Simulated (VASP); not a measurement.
# SiSn2Ge3 (P-3m1) in VASP: notebook

The runs below take SiSn2Ge3 through single point, with PBE.

All numbers are computed with VASP 6.6.1; they aren't measurements. Logs are shortened: lines on timing, memory, paths and dates and some standing lists are left out, and cuts for length are marked.

## (1) The cell of the first run

The structure is trigonal, space group P-3m1 (No. 164). The conventional cell has a = 4.810 Å, b = 4.810 Å, c = 6.487 Å, α = 90.00°, β = 90.00°, γ = 120.00°. Within 3.9 Å of Si (site symmetry -3m) lie 6 Sn at 2.98 Å and 8 Ge at 3.24 to 3.67 Å. Within 3.9 Å of Sn (site symmetry 3m) lie 3 Si at 2.98 Å and 8 Ge at 3.00 to 3.52 Å and 3 Sn at 3.53 Å. Within 3.8 Å of Ge (site symmetry 3m) lie 6 Ge at 2.90 to 3.25 Å and 5 Sn at 3.00 to 3.49 Å and 3 Si at 3.67 Å. Ge (site symmetry -3m) has 6 Ge at 2.90 Å and 2 Si at 3.24 Å and 6 Sn at 3.52 Å within 3.8 Å.

The cell was generated, and may not be a known phase.

## (2) Single point, PBE

The input, INCAR:

```
SYSTEM = SiSn2Ge3
ALGO = Normal
EDIFF = 1E-6
ENCUT = 520
GGA = PE
ISIF = 2
ISMEAR = 0
LASPH = .True.
LCHARG = .False.
LREAL = .False.
LWAVE = .False.
NBANDS = 46
NELM = 80
PREC = Accurate
SIGMA = 0.1
```

The input, KPOINTS:

```
k-points
0
Gamma
  6 6 2
  0 0 0
```

The input, POSCAR:

```
SiSn2Ge3
1.0
    4.8101369918      0.0000000000      0.0000000000
   -2.4050684959      4.1657008306      0.0000000000
    0.0000000000      0.0000000000      6.4867635055
Si Sn Ge
1 2 3
Direct
    0.0000000000      0.0000000000      0.0000000000
    0.3333333333      0.6666666667      0.1676545064
    0.6666666667      0.3333333333      0.8323454936
    0.3333333333      0.6666666667      0.6300831094
    0.6666666667      0.3333333333      0.3699168906
    0.0000000000      0.0000000000      0.5000000000
```

Potentials or basis: VASP PAW PBE potentials, release 64 (Si, Sn_d, Ge_d).

The run is started by

```sh
$ cat potpaw_PBE.64/Si/POTCAR potpaw_PBE.64/Sn_d/POTCAR potpaw_PBE.64/Ge_d/POTCAR > POTCAR
$ mpirun -np 1 vasp_std > vasp.out
```

OUTCAR:

```text
SYSTEM = SiSn2Ge3
   EDIFF = 1E-6
   ENCUT = 520
   GGA = PE
   ISIF = 2
   ISMEAR = 0
   LASPH = .True.
   LREAL = .False.
   NELM = 80
   PREC = Accurate

 ion  position               nearest neighbor table
   1  0.000  0.000  0.000-   2 2.98   3 2.98   3 2.98   2 2.98   3 2.98   2 2.98
   2  0.333  0.667  0.168-   1 2.98   1 2.98   1 2.98   4 3.00   5 3.07   5 3.07   5 3.07   3 3.53
                             3 3.53   3 3.53
   3  0.667  0.333  0.832-   1 2.98   1 2.98   1 2.98   5 3.00   4 3.07   4 3.07   4 3.07   2 3.53
                             2 3.53   2 3.53
   4  0.333  0.667  0.630-   6 2.90   6 2.90   6 2.90   2 3.00   3 3.07   3 3.07   3 3.07
   5  0.667  0.333  0.370-   6 2.90   6 2.90   6 2.90   3 3.00   2 3.07   2 3.07   2 3.07
   6  0.000  0.000  0.500-   4 2.90   5 2.90   5 2.90   4 2.90   5 2.90   4 2.90

  LATTYP: Found a hexagonal cell.
 ALAT       =     4.8101369918
 C/A-ratio  =     1.3485610735

  Lattice vectors:

 A1 = (   4.8101369918,   0.0000000000,   0.0000000000)
 A2 = (  -2.4050684959,   4.1657008306,   0.0000000000)
 A3 = (   0.0000000000,   0.0000000000,   6.4867635055)

Analysis of symmetry for initial positions (statically):
=====================================================================
 Subroutine PRICEL returns:
 Original cell was already a primitive cell.

 Routine SETGRP: Setting up the symmetry group for a
 hexagonal supercell.

 Subroutine GETGRP returns: Found 12 space group operations
 (whereof 12 operations were pure point group operations)
 out of a pool of 24 trial point group operations.

The static configuration has the point symmetry D_3d.

Analysis of symmetry for dynamics (positions and initial velocities):
=====================================================================
 Subroutine PRICEL returns:
 Original cell was already a primitive cell.

 Routine SETGRP: Setting up the symmetry group for a
 hexagonal supercell.

 Subroutine GETGRP returns: Found 12 space group operations
 (whereof 12 operations were pure point group operations)
 out of a pool of 24 trial point group operations.

The dynamic configuration has the point symmetry D_3d.

 Subroutine INISYM returns: Found 12 space group operations
 (whereof 12 operations are pure point group operations),
 and found     1 'primitive' translations

----------------------------------------------------------------------------------------

                                     Primitive cell

  volume of cell :     129.9791

  direct lattice vectors                    reciprocal lattice vectors
     4.810136992  0.000000000  0.000000000     0.207894287  0.120027823  0.000000000
    -2.405068496  4.165700831  0.000000000     0.000000000  0.240055645  0.000000000
     0.000000000  0.000000000  6.486763505     0.000000000  0.000000000  0.154160083

  length of vectors
     4.810136992  4.810136992  6.486763505     0.240055645  0.240055645  0.154160083

  position of ions in fractional coordinates (direct lattice)
     0.000000000  0.000000000  0.000000000
     0.333333333  0.666666667  0.167654506
     0.666666667  0.333333333  0.832345494
     0.333333333  0.666666667  0.630083109
     0.666666667  0.333333333  0.369916891
     0.000000000  0.000000000  0.500000000

  ion indices of the primitive-cell ions
   primitive index   ion index
                 1           1
                 2           2
                 3           3
                 4           4
                 5           5
                 6           6

----------------------------------------------------------------------------------------

 KPOINTS: k-points

Automatic generation of k-mesh.
 Grid dimensions read from file:
 generate k-points for:    6    6    2

 Generating k-lattice:

  Cartesian coordinates                     Fractional coordinates (reciprocal lattice)
     0.034649048  0.020004637  0.000000000     0.166666667  0.000000000  0.000000000
     0.000000000  0.040009274  0.000000000     0.000000000  0.166666667  0.000000000
     0.000000000  0.000000000  0.077080041     0.000000000  0.000000000  0.500000000

  Length of vectors
     0.040009274  0.040009274  0.077080041

  Shift w.r.t. Gamma in fractional coordinates (k-lattice)
     0.000000000  0.000000000  0.000000000

 Subroutine IBZKPT returns following result:
 ===========================================

 Found     14 irreducible k-points:

 Following reciprocal coordinates:
            Coordinates               Weight
  0.000000  0.000000  0.000000      1.000000
  0.166667  0.000000  0.000000      6.000000
  0.333333  0.000000  0.000000      6.000000
  0.500000  0.000000  0.000000      3.000000
  0.166667  0.166667  0.000000      6.000000
  0.333333  0.166667  0.000000     12.000000
  0.333333  0.333333  0.000000      2.000000
  0.000000  0.000000  0.500000      1.000000
  0.166667  0.000000  0.500000      6.000000
  0.333333  0.000000  0.500000      6.000000
  0.500000  0.000000  0.500000      3.000000
  0.166667  0.166667  0.500000      6.000000
  0.333333  0.166667  0.500000     12.000000
  0.333333  0.333333  0.500000      2.000000
   k-points           NKPTS =     14   k-points in BZ     NKDIM =     14   number of bands    NBANDS=     46
   number of dos      NEDOS =    301   number of ions     NIONS =      6
   total plane-waves  NPLWV =  62208
   dimension x,y,z NGX =    36 NGY =   36 NGZ =   48
   dimension x,y,z NGXF=    72 NGYF=   72 NGZF=   96
   ions per type =               1   2   3
   NGX,Y,Z   is equivalent  to a cutoff of  12.44, 12.44, 12.30 a.u.
   NGXF,Y,Z  is equivalent  to a cutoff of  24.88, 24.88, 24.60 a.u.
 SYSTEM =  SiSn2Ge3
   PREC   = accura    normal or accurate (medium, high low for compatibility)
   ISTART =      0    job   : 0-new  1-cont  2-samecut
   ICHARG =      2    charge: 1-file 2-atom 10-const
   ISPIN  =      1    spin polarized calculation?
   LNONCOLLINEAR =      F non collinear calculations
   LSORBIT =      F    spin-orbit coupling
   LASPH  =      T    aspherical Exc in radial PAW
   ENCUT  =  520.0 eV  38.22 Ry    6.18 a.u.   8.94  8.94 12.06*2*pi/ulx,y,z
   NELM   =     80;   NELMIN=  2; NELMDL= -5     # of ELM steps
   EDIFF  = 0.1E-05   stopping-criterion for ELM
   LREAL  =      F    real-space projection
   EDIFFG = 0.1E-04   stopping-criterion for IOM
   NSW    =      0    number of steps for IOM
   IBRION =     -1    ionic relax: 0-MD 1-quasi-New 2-CG
   NFREE  =      0    steps in history (QN), initial steepest desc. (CG)
   ISIF   =      2    stress and relaxation
   ISYM   =      2    0-nonsym 1-usesym 2-fastsym
   POTIM  = 0.5000    time-step for ionic-motion
   TEBEG  =    0.0;   TEEND  =   0.0 temperature during run
   PSTRESS=    0.0 pullay stress
   NELECT =      74.0000    total number of electrons
   NUPDOWN=      -1.0000    fix difference up-down
   EMIN   =  10.00;   EMAX   =-10.00  energy-range for DOS
   EFERMI =   0.00;   METHOD = LEGACY
   ISMEAR =     0;   SIGMA  =   0.10  broadening in eV -4-tet -1-fermi 0-gaus
   EFERMI_NEDOS =   21; number of points for ismear=-14 and -15
   IALGO  =     38    algorithm
   IMIX   =      4    mixing-type and parameters
     AMIX     =   0.40;   BMIX     =  1.00
     AMIX_MAG =   1.60;   BMIX_MAG =  1.00
  volume/ion in A,a.u.               =      21.66       146.19
  Fermi-wavevector in a.u.,A,eV,Ry     =   1.356837  2.564049 25.048400  1.841005
  Thomas-Fermi vector in A             =   2.483806
   LORBIT       =      0    0 simple, 1 ext, 2 COOP (PROOUT), +10 PAW based schemes
   GGA     = PE    functional components
   LHFCALC =     F    Hartree Fock is set to
   AEXX    =    0.0000 exact exchange contribution
   IVDW    =     0    specifies the selected vdW correction
   LEPSILON=     F    determine dielectric tensor
   LRPA    =     F    only Hartree local field effects (RPA)
 non-spin polarized calculation
 Gauss-broadening in eV      SIGMA  =   0.10
  energy-cutoff  :      520.00
  volume of cell :      129.98
 maximum number of plane-waves:      3522
 NGX is ok and might be reduce to    36

 number of electron      74.0000028 magnetization

 Free energy of the ion-electron system (eV)
  ---------------------------------------------------
  ext. energy  EPLUGINS =         0.00000000
  ---------------------------------------------------
  free energy    TOTEN  =       -24.63768453 eV

  energy without entropy =      -24.62358099  energy(sigma->0) =      -24.63063276

 E-fermi :   7.2442     XC(G=0): -10.7341

 val. band max:        7.1911850661   @ k =   0.1667   0.0000   0.0000
 cond. band min:       7.2817288958   @ k =   0.3333   0.0000   0.5000
 fundamental gap:      0.0905438297
 Fermi energy:         7.2441819421

 k-point     1 :       0.0000    0.0000    0.0000
  band No.  band energies     occupation
      1     -17.4092      2.00000
      2     -17.4092      2.00000
      3     -17.4024      2.00000
      4     -17.4002      2.00000
      5     -17.4002      2.00000
      6     -17.3971      2.00000
[... 38 lines left out ...]
     45      10.0383      0.00000
     46      10.3617      0.00000

 k-point     2 :       0.1667    0.0000    0.0000
  band No.  band energies     occupation
      1     -17.4120      2.00000
      2     -17.4105      2.00000
      3     -17.4037      2.00000
      4     -17.4020      2.00000
      5     -17.4019      2.00000
      6     -17.3935      2.00000
[... 38 lines left out ...]
     45      10.5138      0.00000
     46      11.1459      0.00000

 k-point     3 :       0.3333    0.0000    0.0000
  band No.  band energies     occupation
      1     -17.4145      2.00000
      2     -17.4133      2.00000
      3     -17.4092      2.00000
      4     -17.4003      2.00000
      5     -17.3959      2.00000
      6     -17.3922      2.00000
[... 528 lines left out ...]
     45      12.2850      0.00000
     46      12.4178      0.00000

 k-point    14 :       0.3333    0.3333    0.5000
  band No.  band energies     occupation
      1     -17.4099      2.00000
      2     -17.4099      2.00000
      3     -17.4089      2.00000
      4     -17.4007      2.00000
      5     -17.4007      2.00000
      6     -17.3944      2.00000
[... 38 lines left out ...]
     45      13.3253      0.00000
     46      13.3253      0.00000

------------------------ aborting loop because EDIFF is reached ----------------------------------------

  FORCE on cell =-STRESS in cart. coord.  units (eV):
  Direction    XX          YY          ZZ          XY          YZ          ZX
  --------------------------------------------------------------------------------------
  -------------------------------------------------------------------------------------
  Total        0.1330579      0.1330579     -0.0551337      0.0000000      0.0000000      0.0000000
  in kB        1.6401276      1.6401276     -0.6796012      0.0000000      0.0000000      0.0000000
  external PRESSURE =       0.8668847 kB  Pullay stress =       0.0000000 kB

 VOLUME and BASIS-vectors are now :
 -----------------------------------------------------------------------------
  energy-cutoff  :      520.00
  volume of cell :      129.98
      direct lattice vectors                 reciprocal lattice vectors
     4.810136992  0.000000000  0.000000000     0.207894287  0.120027823  0.000000000
    -2.405068496  4.165700831  0.000000000     0.000000000  0.240055645  0.000000000
     0.000000000  0.000000000  6.486763505     0.000000000  0.000000000  0.154160083

 POSITION                                       TOTAL-FORCE (eV/Angst)
 -----------------------------------------------------------------------------------
      0.00000      0.00000      0.00000        -0.000000      0.000000      0.000000
     -0.00000      2.77713      1.08754        -0.000000      0.000000     -0.014574
      2.40507      1.38857      5.39923         0.000000      0.000000      0.014574
     -0.00000      2.77713      4.08720         0.000000      0.000000      0.037253
      2.40507      1.38857      2.39956        -0.000000      0.000000     -0.037253
      0.00000      0.00000      3.24338        -0.000000      0.000000      0.000000
 -----------------------------------------------------------------------------------
    total drift:                                0.000000     -0.000000     -0.000000

  FREE ENERGIE OF THE ION-ELECTRON SYSTEM (eV)
  ---------------------------------------------------
  free  energy   TOTEN  =       -24.6376845258 eV

  energy  without entropy=      -24.6235809862  energy(sigma->0) =      -24.63063276
```

Run time: 44 s. Hardware: 1 thread of Intel Xeon 6975P-C (Granite Rapids), shared host; peak memory 0.27 GiB.

What came out:

```yaml
Free_energy: -24.6377 eV
Pressure: 0.1 GPa
Largest_force: 0.037 eV/Å
Band_gap_on_the_k_mesh: zero (bands 37 and 38 overlap by 1.78 eV)
```

Forces in eV/Å, atoms in the order of the input:
```
Si   0.000  0.000  0.000
Sn   0.000  0.000 -0.015
Sn   0.000  0.000  0.015
Ge   0.000  0.000  0.037
Ge   0.000  0.000 -0.037
Ge   0.000  0.000  0.000
```

Caveat: the k points lie up to 0.48 Å⁻¹ apart, too coarse for converged energies and pressures of a metal; spin-orbit coupling is left out, which moves the levels of the heavy elements.

(Continued in part 2 of 2.)

The gap in the log of VASP goes by the Fermi energy; the results here count the filled bands.